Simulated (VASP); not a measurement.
# TiW3 (Pm-3m) in VASP: notebook

TiW3 is run at these levels: PBE; tasks: single point, relaxation of cell and atoms.

Everything below comes from runs of VASP 6.6.1. Logs are shortened: lines on timing, memory, paths and dates and some standing lists are left out, and cuts for length are marked.

### 1 The cell of the first run

Symmetry: Pm-3m, No. 221, cubic system. The conventional cell has a = 4.046 Å, b = 4.046 Å, c = 4.046 Å, α = 90.00°, β = 90.00°, γ = 90.00°. Ti (site symmetry m-3m) has 12 W at 2.86 Å within 3.8 Å. Within 3.8 Å of W (site symmetry 4/mmm) lie 4 Ti at 2.86 Å and 8 W at 2.86 Å.

### 2 Single point, PBE

Input file INCAR:

```
SYSTEM = TiW3
  PREC = Accurate
  ENCUT = 520
  EDIFF = 1E-6
  ISMEAR = 0
  SIGMA = 0.1
  LREAL = .FALSE.
  LASPH = .TRUE.
  NELM = 80
  ALGO = Normal
  ISIF = 2
  LWAVE = .FALSE.
  LCHARG = .FALSE.
  GGA = PE
  NBANDS = 35
```

Input file KPOINTS:

```
regular mesh
0
G
  4 4 4
  0 0 0
```

Input file POSCAR:

```
TiW3
1.0
    4.0463432800      0.0000000000      0.0000000000
    0.0000000000      4.0463432800      0.0000000000
    0.0000000000      0.0000000000      4.0463432800
Ti W
1 3
Direct
    0.0000000000      0.0000000000      0.0000000000
    0.5000000000      0.0000000000      0.5000000000
    0.5000000000      0.5000000000      0.0000000000
    0.0000000000      0.5000000000      0.5000000000
```

Potentials or basis: VASP PAW PBE potentials, release 64 (Ti_sv, W_sv).

On the command line:

```sh
> cat potpaw_PBE.64/Ti_sv/POTCAR potpaw_PBE.64/W_sv/POTCAR > POTCAR
> mpirun -np 1 vasp_std > vasp.out
```

OUTCAR:

```text
SYSTEM = TiW3
   PREC = Accurate
   ENCUT = 520
   EDIFF = 1E-6
   ISMEAR = 0
   LREAL = .FALSE.
   LASPH = .TRUE.
   NELM = 80
   ISIF = 2
   GGA = PE

 ion  position               nearest neighbor table
   1  0.000  0.000  0.000-   2 2.86   3 2.86   4 2.86   2 2.86   4 2.86   3 2.86   4 2.86   4 2.86
                             2 2.86   3 2.86   2 2.86   3 2.86
   2  0.500  0.000  0.500-   1 2.86   3 2.86   4 2.86   1 2.86   3 2.86   3 2.86   4 2.86   3 2.86
                             1 2.86   4 2.86   1 2.86   4 2.86
   3  0.500  0.500  0.000-   1 2.86   2 2.86   4 2.86   2 2.86   4 2.86   1 2.86   2 2.86   2 2.86
                             1 2.86   4 2.86   4 2.86   1 2.86
   4  0.000  0.500  0.500-   1 2.86   2 2.86   3 2.86   1 2.86   3 2.86   1 2.86   2 2.86   1 2.86
                             2 2.86   3 2.86   3 2.86   2 2.86

  LATTYP: Found a simple cubic cell.
 ALAT       =     4.0463432800

  Lattice vectors:

 A1 = (   4.0463432800,   0.0000000000,   0.0000000000)
 A2 = (   0.0000000000,   4.0463432800,   0.0000000000)
 A3 = (   0.0000000000,   0.0000000000,   4.0463432800)

Analysis of symmetry for initial positions (statically):
=====================================================================
 Subroutine PRICEL returns:
 Original cell was already a primitive cell.

 Routine SETGRP: Setting up the symmetry group for a
 simple cubic supercell.

 Subroutine GETGRP returns: Found 48 space group operations
 (whereof 48 operations were pure point group operations)
 out of a pool of 48 trial point group operations.

The static configuration has the point symmetry O_h .

Analysis of symmetry for dynamics (positions and initial velocities):
=====================================================================
 Subroutine PRICEL returns:
 Original cell was already a primitive cell.

 Routine SETGRP: Setting up the symmetry group for a
 simple cubic supercell.

 Subroutine GETGRP returns: Found 48 space group operations
 (whereof 48 operations were pure point group operations)
 out of a pool of 48 trial point group operations.

The dynamic configuration has the point symmetry O_h .

 Subroutine INISYM returns: Found 48 space group operations
 (whereof 48 operations are pure point group operations),
 and found     1 'primitive' translations

----------------------------------------------------------------------------------------

                                     Primitive cell

  volume of cell :      66.2503

  direct lattice vectors                    reciprocal lattice vectors
[... 71 lines left out ...]
   LNONCOLLINEAR =      F non collinear calculations
   LSORBIT =      F    spin-orbit coupling
   LASPH  =      T    aspherical Exc in radial PAW
   ENCUT  =  520.0 eV  38.22 Ry    6.18 a.u.   7.52  7.52  7.52*2*pi/ulx,y,z
   NELM   =     80;   NELMIN=  2; NELMDL= -5     # of ELM steps
   EDIFF  = 0.1E-05   stopping-criterion for ELM
   LREAL  =      F    real-space projection
[... 7 lines left out ...]
   TEBEG  =    0.0;   TEEND  =   0.0 temperature during run
   PSTRESS=    0.0 pullay stress
   NELECT =      54.0000    total number of electrons
   NUPDOWN=      -1.0000    fix difference up-down
   EMIN   =  10.00;   EMAX   =-10.00  energy-range for DOS
   EFERMI =   0.00;   METHOD = LEGACY
   ISMEAR =     0;   SIGMA  =   0.10  broadening in eV -4-tet -1-fermi 0-gaus
   EFERMI_NEDOS =   21; number of points for ismear=-14 and -15
   IALGO  =     38    algorithm
   IMIX   =      4    mixing-type and parameters
     AMIX     =   0.40;   BMIX     =  1.00
     AMIX_MAG =   1.60;   BMIX_MAG =  1.00
  volume/ion in A,a.u.               =      16.56       111.77
  Fermi-wavevector in a.u.,A,eV,Ry     =   1.529244  2.889852 31.818397  2.338586
  Thomas-Fermi vector in A             =   2.636891
   LORBIT       =      0    0 simple, 1 ext, 2 COOP (PROOUT), +10 PAW based schemes
   GGA     = PE    functional components
   LHFCALC =     F    Hartree Fock is set to
   AEXX    =    0.0000 exact exchange contribution
   IVDW    =     0    specifies the selected vdW correction
   LEPSILON=     F    determine dielectric tensor
   LRPA    =     F    only Hartree local field effects (RPA)
 non-spin polarized calculation
 Gauss-broadening in eV      SIGMA  =   0.10
  energy-cutoff  :      520.00
  volume of cell :       66.25
 maximum number of plane-waves:      1803
   NGX = 15   NGY = 15   NGZ = 15

 number of electron      53.9999994 magnetization

 Free energy of the ion-electron system (eV)
  ---------------------------------------------------
  ext. energy  EPLUGINS =         0.00000000
  ---------------------------------------------------
  free energy    TOTEN  =       -45.19376672 eV

  energy without entropy =      -45.18425086  energy(sigma->0) =      -45.18900879

 E-fermi :   9.9905     XC(G=0): -12.9875

 val. band max:        9.9242405238   @ k =   0.5000   0.0000   0.0000
 cond. band min:      10.0753153069   @ k =   0.2500   0.2500   0.2500
 fundamental gap:      0.1510747830
 Fermi energy:         9.9904874433

 k-point     1 :       0.0000    0.0000    0.0000
  band No.  band energies     occupation
      1     -63.7610      2.00000
      2     -63.6595      2.00000
      3     -63.6595      2.00000
      4     -46.5949      2.00000
      5     -28.3039      2.00000
      6     -28.3039      2.00000
[... 369 lines left out ...]
     34      14.1774      0.00000
     35      14.1847      0.00000

------------------------ aborting loop because EDIFF is reached ----------------------------------------

  FORCE on cell =-STRESS in cart. coord.  units (eV):
  Direction    XX          YY          ZZ          XY          YZ          ZX
  --------------------------------------------------------------------------------------
  -------------------------------------------------------------------------------------
  Total       -0.5175170     -0.5175170     -0.5175170      0.0000000      0.0000000      0.0000000
  in kB      -12.5154663    -12.5154663    -12.5154663      0.0000000      0.0000000      0.0000000
  external PRESSURE =     -12.5154663 kB  Pullay stress =       0.0000000 kB

 VOLUME and BASIS-vectors are now :
 -----------------------------------------------------------------------------
  energy-cutoff  :      520.00
  volume of cell :       66.25
      direct lattice vectors                 reciprocal lattice vectors
     4.046343280  0.000000000  0.000000000     0.247136718  0.000000000  0.000000000
     0.000000000  4.046343280  0.000000000     0.000000000  0.247136718  0.000000000
     0.000000000  0.000000000  4.046343280     0.000000000  0.000000000  0.247136718

 POSITION                                       TOTAL-FORCE (eV/Angst)
 -----------------------------------------------------------------------------------
      0.00000      0.00000      0.00000         0.000000      0.000000      0.000000
      2.02317      0.00000      2.02317         0.000000      0.000000      0.000000
      2.02317      2.02317      0.00000         0.000000      0.000000      0.000000
      0.00000      2.02317      2.02317         0.000000      0.000000      0.000000
 -----------------------------------------------------------------------------------
    total drift:                                0.000000      0.000000     -0.000000

  FREE ENERGIE OF THE ION-ELECTRON SYSTEM (eV)
  ---------------------------------------------------
  free  energy   TOTEN  =       -45.1937667246 eV

  energy  without entropy=      -45.1842508567  energy(sigma->0) =      -45.18900879
```

stdout:

```text
POSCAR found type information on POSCAR TiW
 POSCAR found :  2 types and       4 ions
 scaLAPACK will be used
 LDA part: xc-table for (Slater+PW92), standard interpolation
 POSCAR, INCAR and KPOINTS ok, starting setup
 FFT: planning ... GRIDC
 FFT: planning ... GRID_SOFT
 FFT: planning ... GRID
 WAVECAR not read
 entering main loop
```

Wall time 30 s (1 thread of Oxide Virtual Turin-like, shared host); peak memory 0.14 GiB.

Results:

```yaml
Free_energy: -45.1938 eV
Pressure: -1.3 GPa
Band_gap_on_the_k_mesh: zero (bands 27 and 28 overlap by 3.13 eV)
```

Caveat: the k points lie up to 0.39 Å⁻¹ apart, too coarse for converged energies and pressures of a metal; spin-orbit coupling is left out, which moves the levels of the heavy elements.

### 3 Single point, PBE

This run uses another cell than the first one, of 16.50 Å³/atom.

Input file INCAR:

```
  ALGO = Fast
  EDIFF = 1E-6
  ENCUT = 520
  GGA = PE
  ISIF = 2
  ISMEAR = 0
  LASPH = T
  LCHARG = F
  LREAL = F
  LWAVE = F
  NBANDS = 35
  NELM = 60
  PREC = Accurate
  SIGMA = 0.1
```

Input file KPOINTS:

```
k-points
0
Gamma
  12 12 12
```

Input file POSCAR:

```
TiW3
1.0
    4.0413808677      0.0000000000      0.0000000000
    0.0000000000      4.0413808677      0.0000000000
    0.0000000000      0.0000000000      4.0413808677
Ti W
1 3
Direct
    0.0000000000      0.0000000000      0.0000000000
    0.5000000000      0.0000000000      0.5000000000
    0.5000000000      0.5000000000      0.0000000000
    0.0000000000      0.5000000000      0.5000000000
```

Potentials or basis: VASP PAW PBE potentials, release 64 (Ti_sv, W_sv).

On the command line:

```sh
> cat potpaw_PBE.64/Ti_sv/POTCAR potpaw_PBE.64/W_sv/POTCAR > POTCAR
> mpirun -np 1 vasp_std > vasp.out
```

Run time: 8 min. Hardware: 1 thread of Oxide Virtual Turin-like, shared host; peak memory 0.25 GiB.

It converged, with:

```yaml
Free_energy: -45.1533 eV
Pressure: 0.1 GPa
Band_gap_on_the_k_mesh: zero (bands 27 and 28 overlap by 3.20 eV)
```

Levels at points of the mesh, in eV from the Fermi level:
```tsv
k point	band 25	band 26	band 27	band 28	band 29	band 30
(0.00, 0.00, 0.00)	-0.12	-0.12	2.53	2.53	2.98	2.98
(0.50, 0.00, 0.00)	-1.39	-1.39	-0.08	0.24	1.36	1.57
(0.50, 0.50, 0.00)	-1.38	-1.38	-1.33	-0.61	0.85	0.85
(0.50, 0.50, 0.50)	-0.34	-0.34	0.17	0.17	0.58	0.62
```

Caveat: spin-orbit coupling is left out, which moves the levels of the heavy elements.

### 4 Relaxation of cell and atoms, PBE

Input file INCAR:

```
ALGO = Fast
EDIFF = 1E-6
EDIFFG = -0.01
ENCUT = 600
GGA = PE
IBRION = 2
ISIF = 3
ISMEAR = 0
LASPH = T
LCHARG = F
LREAL = F
LWAVE = F
NELM = 80
NSW = 100
PREC = Accurate
SIGMA = 0.1
```

KPOINTS is that of step 3.

Input file POSCAR:

```
TiW3
1.0
    4.0463432800      0.0000000000      0.0000000000
    0.0000000000      4.0463432800      0.0000000000
    0.0000000000      0.0000000000      4.0463432800
Ti W
1 3
Direct
    0.0000000000      0.0000000000      0.0000000000
    0.5000000000      0.0000000000      0.5000000000
    0.5000000000      0.5000000000      0.0000000000
    0.0000000000      0.5000000000      0.5000000000
```

Potentials or basis: VASP PAW PBE potentials, release 64 (Ti_sv, W_sv).

On the command line:

```sh
> cat potpaw_PBE.64/Ti_sv/POTCAR potpaw_PBE.64/W_sv/POTCAR > POTCAR
> mpirun -np 1 vasp_std > vasp.out
```

OUTCAR:

```text
EDIFF = 1E-6
   EDIFFG = -0.01
   ENCUT = 600
   GGA = PE
   IBRION = 2
   ISIF = 3
   ISMEAR = 0
   LASPH = T
   LREAL = F
   NELM = 80
   NSW = 100
   PREC = Accurate

 ion  position               nearest neighbor table
   1  0.000  0.000  0.000-   2 2.86   3 2.86   4 2.86   2 2.86   4 2.86   3 2.86   4 2.86   4 2.86
                             2 2.86   3 2.86   2 2.86   3 2.86
   2  0.500  0.000  0.500-   1 2.86   3 2.86   4 2.86   1 2.86   3 2.86   3 2.86   4 2.86   3 2.86
                             1 2.86   4 2.86   1 2.86   4 2.86
   3  0.500  0.500  0.000-   1 2.86   2 2.86   4 2.86   2 2.86   4 2.86   1 2.86   2 2.86   2 2.86
                             1 2.86   4 2.86   4 2.86   1 2.86
   4  0.000  0.500  0.500-   1 2.86   2 2.86   3 2.86   1 2.86   3 2.86   1 2.86   2 2.86   1 2.86
                             2 2.86   3 2.86   3 2.86   2 2.86

  LATTYP: Found a simple cubic cell.
 ALAT       =     4.0463432800

  Lattice vectors:

 A1 = (   4.0463432800,   0.0000000000,   0.0000000000)
 A2 = (   0.0000000000,   4.0463432800,   0.0000000000)
[... 190 lines left out ...]

 k-point     1 :       0.0000    0.0000    0.0000
  band No.  band energies     occupation
      1     -63.7745      2.00000
      2     -63.6731      2.00000
      3     -63.6731      2.00000
      4     -46.5400      2.00000
      5     -28.3127      2.00000
      6     -28.3127      2.00000
[... 906 lines left out ...]
--------------------------------------- Ionic step        3  -------------------------------------------

 number of electron      53.9999993 magnetization

 Free energy of the ion-electron system (eV)
  ---------------------------------------------------
  ext. energy  EPLUGINS =         0.00000000
  ---------------------------------------------------
  free energy    TOTEN  =       -45.15329553 eV

  energy without entropy =      -45.12745444  energy(sigma->0) =      -45.14037498

 E-fermi :  10.0241     XC(G=0): -13.0027

 val. band max:       10.0207014277   @ k =   0.0833   0.0833   0.0833
 cond. band min:      10.0298247689   @ k =   0.5000   0.0833   0.0833
 fundamental gap:      0.0091233411
 Fermi energy:        10.0240542707

 k-point     1 :       0.0000    0.0000    0.0000
  band No.  band energies     occupation
      1     -63.7311      2.00000
      2     -63.6284      2.00000
      3     -63.6284      2.00000
      4     -46.4943      2.00000
      5     -28.2747      2.00000
      6     -28.2747      2.00000
[... 862 lines left out ...]
  FREE ENERGIE OF THE ION-ELECTRON SYSTEM (eV)
  ---------------------------------------------------
  free  energy   TOTEN  =       -45.1532955316 eV

  energy  without entropy=      -45.1274544367  energy(sigma->0) =      -45.14037498

 reached required accuracy - stopping structural energy minimisation
```

CONTCAR:

```text
TiW3
   1.00000000000000
     4.0424692433194283    0.0000000000000000    0.0000000000000000
     0.0000000000000000    4.0424692433194283    0.0000000000000000
    -0.0000000000000000   -0.0000000000000000    4.0424692433194283
  Ti              W
     1     3
Direct
     0.0000000000000000    0.0000000000000000    0.0000000000000000
     0.5000000000000000    0.0000000000000000    0.5000000000000000
     0.5000000000000000    0.5000000000000000    0.0000000000000000
     0.0000000000000000    0.5000000000000000    0.5000000000000000

  0.00000000E+00  0.00000000E+00  0.00000000E+00
  0.00000000E+00  0.00000000E+00  0.00000000E+00
  0.00000000E+00  0.00000000E+00  0.00000000E+00
  0.00000000E+00  0.00000000E+00  0.00000000E+00
```

Run time: 13 min. Hardware: 1 thread of Oxide Virtual Turin-like, shared host; peak memory 0.29 GiB.

What came out:

* Free energy: -45.1533 eV
* Relaxed volume: 16.52 Å³/atom
* Relaxed cell: a = 4.042 Å, b = 4.042 Å, c = 4.042 Å, α = 90.00°, β = 90.00°, γ = 90.00°
* Space group after relaxing (to 0.1 Å): Pm-3m (No. 221)
* Energy gained by relaxing: 0.1 meV/atom
* Ionic steps: 3
* Pressure after relaxing: 0.0 GPa
* Band gap on the k mesh: zero (bands 27 and 28 overlap by 3.20 eV)

The path:
```csv
step,energy change (eV),largest force (eV/Å),pressure (GPa),volume (Å³)
1,0.0000,0.0000,-0.67,66.25
2,0.0021,0.0000,1.72,65.59
3,-0.0004,0.0000,-0.01,66.06
```

Final structure:
```
Ti W
1.0
     4.04247    0.00000    0.00000
     0.00000    4.04247    0.00000
     0.00000    0.00000    4.04247
Ti W
1 3
Cartesian
  0.0000 0.0000 0.0000
  2.0212 0.0000 2.0212
  2.0212 2.0212 0.0000
  0.0000 2.0212 2.0212
```

Caveat: spin-orbit coupling is left out, which moves the levels of the heavy elements.

### 5 The runs side by side

```tsv
task	cell	k mesh	cutoff (eV)	gap on the mesh (eV)	pressure (GPa)
single point	a = 4.046 Å, 4 atoms	4 × 4 × 4	520	none	-1.3
single point	a = 4.041 Å, 4 atoms	12 × 12 × 12	520	none	0.1
relaxation of cell and atoms	relaxed from a = 4.046 Å, 4 atoms	12 × 12 × 12	600	none	0.0
```

Alike in all rows: level PBE; potentials or basis VASP PAW PBE potentials, release 64 (Ti_sv, W_sv); no spin polarisation; smearing gaussian 0.1 eV.

Caveats: some runs use coarse meshes; spin-orbit coupling is left out, which moves the levels of the heavy elements.

Absolute energies hang on the potentials; compare differences alone.

The gap in the log of VASP goes by the Fermi energy; the results here count the filled bands.